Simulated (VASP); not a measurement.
# Mg (Fm-3m) in VASP: single point with LDA

Aim: the single point of Mg with LDA.

Everything below comes from runs of VASP 6.6.1. Logs are shortened: lines on timing, memory, paths and dates and some standing lists are left out, and cuts for length are marked.

## 1. The cell of the first run

It takes space group Fm-3m (No. 225, cubic). The conventional cell has a = 6.967 Å, b = 6.967 Å, c = 6.967 Å, α = 90.00°, β = 90.00°, γ = 90.00°. Mg (site symmetry m-3m) has 8 Mg at 3.02 Å within 4.0 Å. Within 4.0 Å of Mg (site symmetry -43m) lie 10 Mg at 3.02 to 3.48 Å.

This isn't the form of Mg at room conditions, which is hcp.

## 2. Single point, LDA

INCAR reads:

```
SYSTEM = Mg
  PREC = Accurate
  ENCUT = 600
  EDIFF = 1E-6
  ISMEAR = -1
  SIGMA = 0.05
  LREAL = .False.
  LASPH = .True.
  NELM = 120
  ALGO = Normal
  ISIF = 2
  LWAVE = .False.
  LCHARG = .False.
  NBANDS = 10
  GGA_COMPAT = .False.
```

KPOINTS reads:

```
regular mesh
0
Gamma
  6 6 6
  0 0 0
```

POSCAR reads:

```
Mg
1.0
    0.0000000000      3.4836850000      3.4836850000
    3.4836850000      0.0000000000      3.4836850000
    3.4836850000      3.4836850000      0.0000000000
Mg
3
Direct
    0.0000000000      0.0000000000      0.0000000000
    0.2500000000      0.2500000000      0.2500000000
    0.7500000000      0.7500000000      0.7500000000
```

Potentials or basis: VASP PAW LDA potentials, release 64 (Mg).

On the command line:

```console
$ cat potpaw_LDA.64/Mg/POTCAR > POTCAR
$ mpirun -np 1 vasp_std > vasp.out
```

OUTCAR:

```text
SYSTEM = Mg
   PREC = Accurate
   ENCUT = 600
   EDIFF = 1E-6
   ISMEAR = -1
   LREAL = .False.
   LASPH = .True.
   NELM = 120
   ISIF = 2

 ion  position               nearest neighbor table
   1  0.000  0.000  0.000-   3 3.02   3 3.02   3 3.02   2 3.02   3 3.02   2 3.02   2 3.02   2 3.02

   2  0.250  0.250  0.250-   1 3.02   1 3.02   1 3.02   1 3.02   3 3.48   3 3.48   3 3.48   3 3.48
                             3 3.48   3 3.48
   3  0.750  0.750  0.750-   1 3.02   1 3.02   1 3.02   1 3.02   2 3.48   2 3.48   2 3.48   2 3.48
                             2 3.48   2 3.48

  LATTYP: Found a face centered cubic cell.
 ALAT       =     6.9673700000

  Lattice vectors:

 A1 = (   0.0000000000,   3.4836850000,   3.4836850000)
 A2 = (   3.4836850000,   0.0000000000,   3.4836850000)
 A3 = (   3.4836850000,   3.4836850000,   0.0000000000)

Analysis of symmetry for initial positions (statically):
=====================================================================
 Subroutine PRICEL returns:
 Original cell was already a primitive cell.

 Routine SETGRP: Setting up the symmetry group for a
 face centered cubic supercell.

 Subroutine GETGRP returns: Found 48 space group operations
 (whereof 48 operations were pure point group operations)
 out of a pool of 48 trial point group operations.

The static configuration has the point symmetry O_h .

Analysis of symmetry for dynamics (positions and initial velocities):
=====================================================================
 Subroutine PRICEL returns:
 Original cell was already a primitive cell.

 Routine SETGRP: Setting up the symmetry group for a
 face centered cubic supercell.

 Subroutine GETGRP returns: Found 48 space group operations
 (whereof 48 operations were pure point group operations)
 out of a pool of 48 trial point group operations.

The dynamic configuration has the point symmetry O_h .

 Subroutine INISYM returns: Found 48 space group operations
 (whereof 48 operations are pure point group operations),
 and found     1 'primitive' translations

----------------------------------------------------------------------------------------

                                     Primitive cell

  volume of cell :      84.5564

  direct lattice vectors                    reciprocal lattice vectors
     0.000000000  3.483685000  3.483685000    -0.143526180  0.143526180  0.143526180
     3.483685000  0.000000000  3.483685000     0.143526180 -0.143526180  0.143526180
     3.483685000  3.483685000  0.000000000     0.143526180  0.143526180 -0.143526180

  length of vectors
     4.926674574  4.926674574  4.926674574     0.248594636  0.248594636  0.248594636

  position of ions in fractional coordinates (direct lattice)
     0.000000000  0.000000000  0.000000000
     0.250000000  0.250000000  0.250000000
     0.750000000  0.750000000  0.750000000

  ion indices of the primitive-cell ions
   primitive index   ion index
                 1           1
                 2           2
                 3           3

----------------------------------------------------------------------------------------

 KPOINTS: regular mesh

Automatic generation of k-mesh.
 Grid dimensions read from file:
 generate k-points for:    6    6    6

 Generating k-lattice:

  Cartesian coordinates                     Fractional coordinates (reciprocal lattice)
    -0.023921030  0.023921030  0.023921030     0.166666667  0.000000000  0.000000000
     0.023921030 -0.023921030  0.023921030     0.000000000  0.166666667  0.000000000
     0.023921030  0.023921030 -0.023921030     0.000000000  0.000000000  0.166666667

  Length of vectors
     0.041432439  0.041432439  0.041432439

  Shift w.r.t. Gamma in fractional coordinates (k-lattice)
     0.000000000  0.000000000  0.000000000

 Subroutine IBZKPT returns following result:
 ===========================================

 Found     16 irreducible k-points:

 Following reciprocal coordinates:
            Coordinates               Weight
  0.000000  0.000000  0.000000      1.000000
  0.166667  0.000000  0.000000      8.000000
  0.333333  0.000000  0.000000      8.000000
  0.500000  0.000000  0.000000      4.000000
  0.166667  0.166667  0.000000      6.000000
  0.333333  0.166667  0.000000     24.000000
[... 8 lines left out ...]
 -0.333333  0.333333  0.166667     24.000000
 -0.333333  0.500000  0.166667     12.000000
   k-points           NKPTS =     16   k-points in BZ     NKDIM =     16   number of bands    NBANDS=     10
   number of dos      NEDOS =    301   number of ions     NIONS =      3
   total plane-waves  NPLWV =  64000
   dimension x,y,z NGX =    40 NGY =   40 NGZ =   40
   dimension x,y,z NGXF=    80 NGYF=   80 NGZF=   80
   ions per type =               3
   NGX,Y,Z   is equivalent  to a cutoff of  13.50, 13.50, 13.50 a.u.
   NGXF,Y,Z  is equivalent  to a cutoff of  27.00, 27.00, 27.00 a.u.
 SYSTEM =  Mg
   PREC   = accura    normal or accurate (medium, high low for compatibility)
   ISTART =      0    job   : 0-new  1-cont  2-samecut
   ICHARG =      2    charge: 1-file 2-atom 10-const
   ISPIN  =      1    spin polarized calculation?
   LNONCOLLINEAR =      F non collinear calculations
   LSORBIT =      F    spin-orbit coupling
   LASPH  =      T    aspherical Exc in radial PAW
   ENCUT  =  600.0 eV  44.10 Ry    6.64 a.u.   9.84  9.84  9.84*2*pi/ulx,y,z
   NELM   =    120;   NELMIN=  2; NELMDL= -5     # of ELM steps
   EDIFF  = 0.1E-05   stopping-criterion for ELM
   LREAL  =      F    real-space projection
   EDIFFG = 0.1E-04   stopping-criterion for IOM
   NSW    =      0    number of steps for IOM
   IBRION =     -1    ionic relax: 0-MD 1-quasi-New 2-CG
   NFREE  =      0    steps in history (QN), initial steepest desc. (CG)
   ISIF   =      2    stress and relaxation
   ISYM   =      2    0-nonsym 1-usesym 2-fastsym
   POTIM  = 0.5000    time-step for ionic-motion
   TEBEG  =    0.0;   TEEND  =   0.0 temperature during run
   PSTRESS=    0.0 pullay stress
   NELECT =       6.0000    total number of electrons
   NUPDOWN=      -1.0000    fix difference up-down
   EMIN   =  10.00;   EMAX   =-10.00  energy-range for DOS
   EFERMI =   0.00;   METHOD = LEGACY
   ISMEAR =    -1;   SIGMA  =   0.05  broadening in eV -4-tet -1-fermi 0-gaus
   EFERMI_NEDOS =   21; number of points for ismear=-14 and -15
   IALGO  =     38    algorithm
   IMIX   =      4    mixing-type and parameters
     AMIX     =   0.40;   BMIX     =  1.00
     AMIX_MAG =   1.60;   BMIX_MAG =  1.00
  volume/ion in A,a.u.               =      28.19       190.20
  Fermi-wavevector in a.u.,A,eV,Ry     =   0.677761  1.280782  6.249966  0.459360
  Thomas-Fermi vector in A             =   1.755465
   LORBIT       =      0    0 simple, 1 ext, 2 COOP (PROOUT), +10 PAW based schemes
   GGA     = CA    functional components
   LHFCALC =     F    Hartree Fock is set to
   AEXX    =    0.0000 exact exchange contribution
   IVDW    =     0    specifies the selected vdW correction
   LEPSILON=     F    determine dielectric tensor
   LRPA    =     F    only Hartree local field effects (RPA)
 non-spin polarized calculation
  energy-cutoff  :      600.00
  volume of cell :       84.56
 maximum number of plane-waves:      2838
   NGX = 19   NGY = 19   NGZ = 19

 number of electron       6.0000000 magnetization

 Free energy of the ion-electron system (eV)
  ---------------------------------------------------
  ext. energy  EPLUGINS =         0.00000000
  ---------------------------------------------------
  free energy    TOTEN  =        -4.45321209 eV

  energy without entropy =       -4.43209945  energy(sigma->0) =       -4.44265577

 E-fermi :   1.2041     XC(G=0):  -7.9356

 val. band max:        1.1706310322   @ k =   0.5000   0.5000   0.0000
 cond. band min:       1.2046891536   @ k =   0.5000   0.3333   0.0000
 fundamental gap:      0.0340581214
 Fermi energy:         1.2040941659

 k-point     1 :       0.0000    0.0000    0.0000
  band No.  band energies     occupation
      1      -4.7562      2.00000
      2       3.4965      0.00000
      3       3.4965      0.00000
      4       3.4965      0.00000
      5       3.8515      0.00000
      6       3.8515      0.00000
      7       3.8515      0.00000
      8       5.1077      0.00000
      9       6.5521      0.00000
     10       6.7824      0.00000

 k-point     2 :       0.1667    0.0000    0.0000
  band No.  band energies     occupation
      1      -4.5049      2.00000
      2       1.4191      0.02678
      3       2.9673      0.00000
      4       2.9673      0.00000
      5       4.0410      0.00000
      6       4.4527      0.00000
      7       4.4527      0.00000
      8       5.9153      0.00000
      9       5.9153      0.00000
     10       6.2777      0.00000

 k-point     3 :       0.3333    0.0000    0.0000
  band No.  band energies     occupation
      1      -3.7636      2.00000
      2      -0.6954      2.00000
      3       2.6523      0.00000
      4       2.6523      0.00000
      5       3.7429      0.00000
      6       4.0166      0.00000
      7       4.0166      0.00000
      8       5.8380      0.00000
      9       6.9413      0.00000
     10       6.9413      0.00000

 k-point     4 :       0.5000    0.0000    0.0000
  band No.  band energies     occupation
      1      -2.8305      2.00000
      2      -2.0967      2.00000
      3       2.5943      0.00000
      4       2.5943      0.00000
      5       3.6462      0.00000
      6       3.6695      0.00000
      7       3.6695      0.00000
      8       5.5123      0.00000
      9       8.9213      0.00000
     10       8.9221      0.00000
[... 118 lines left out ...]
 k-point    14 :       0.5000    0.3333    0.1667
  band No.  band energies     occupation
      1      -3.1080      2.00000
      2      -0.2352      2.00000
      3      -0.0474      2.00000
      4       1.1299      1.63050
      5       3.6002      0.00000
      6       4.5366      0.00000
      7       4.8966      0.00000
      8       7.1159      0.00000
      9       8.1529      0.00000
     10       8.7940      0.00000

 k-point    15 :      -0.3333    0.3333    0.1667
  band No.  band energies     occupation
      1      -2.1636      2.00000
      2      -1.5301      2.00000
      3      -0.1469      2.00000
      4       0.6799      1.99994
      5       4.1288      0.00000
      6       4.2316      0.00000
      7       6.1182      0.00000
      8       6.4451      0.00000
      9       7.3952      0.00000
     10       8.8567      0.00000

 k-point    16 :      -0.3333    0.5000    0.1667
  band No.  band energies     occupation
      1      -1.5604      2.00000
      2      -1.5521      2.00000
      3      -0.5636      2.00000
      4       0.2104      2.00000
      5       3.3090      0.00000
      6       4.2251      0.00000
      7       6.0506      0.00000
      8       7.0211      0.00000
      9       8.8871      0.00000
     10      10.0778      0.00000

------------------------ aborting loop because EDIFF is reached ----------------------------------------

  FORCE on cell =-STRESS in cart. coord.  units (eV):
  Direction    XX          YY          ZZ          XY          YZ          ZX
  --------------------------------------------------------------------------------------
  -------------------------------------------------------------------------------------
  Total       -0.9070021     -0.9070021     -0.9070021     -0.0000000      0.0000000      0.0000000
  in kB      -17.1858979    -17.1858979    -17.1858979     -0.0000000      0.0000000      0.0000000
  external PRESSURE =     -17.1858979 kB  Pullay stress =       0.0000000 kB

 VOLUME and BASIS-vectors are now :
 -----------------------------------------------------------------------------
  energy-cutoff  :      600.00
  volume of cell :       84.56
      direct lattice vectors                 reciprocal lattice vectors
     0.000000000  3.483685000  3.483685000    -0.143526180  0.143526180  0.143526180
     3.483685000  0.000000000  3.483685000     0.143526180 -0.143526180  0.143526180
     3.483685000  3.483685000  0.000000000     0.143526180  0.143526180 -0.143526180

 POSITION                                       TOTAL-FORCE (eV/Angst)
 -----------------------------------------------------------------------------------
      0.00000      0.00000      0.00000         0.000000      0.000000      0.000000
      1.74184      1.74184      1.74184        -0.000000     -0.000000     -0.000000
      5.22553      5.22553      5.22553         0.000000      0.000000      0.000000
 -----------------------------------------------------------------------------------
    total drift:                                0.000000     -0.000000     -0.000000

  FREE ENERGIE OF THE ION-ELECTRON SYSTEM (eV)
  ---------------------------------------------------
  free  energy   TOTEN  =        -4.4532120939 eV

  energy  without entropy=       -4.4320994466  energy(sigma->0) =       -4.44265577
```

Run time: 16 s. Hardware: 1 thread of Intel Xeon 8481C, shared host; peak memory 0.19 GiB.

Results:

```yaml
Free_energy: -4.4532 eV
Pressure: -1.7 GPa
Band_gap_on_the_k_mesh: zero (bands 3 and 4 overlap by 3.29 eV)
```

The gap in the log of VASP goes by the Fermi energy; the results here count the filled bands.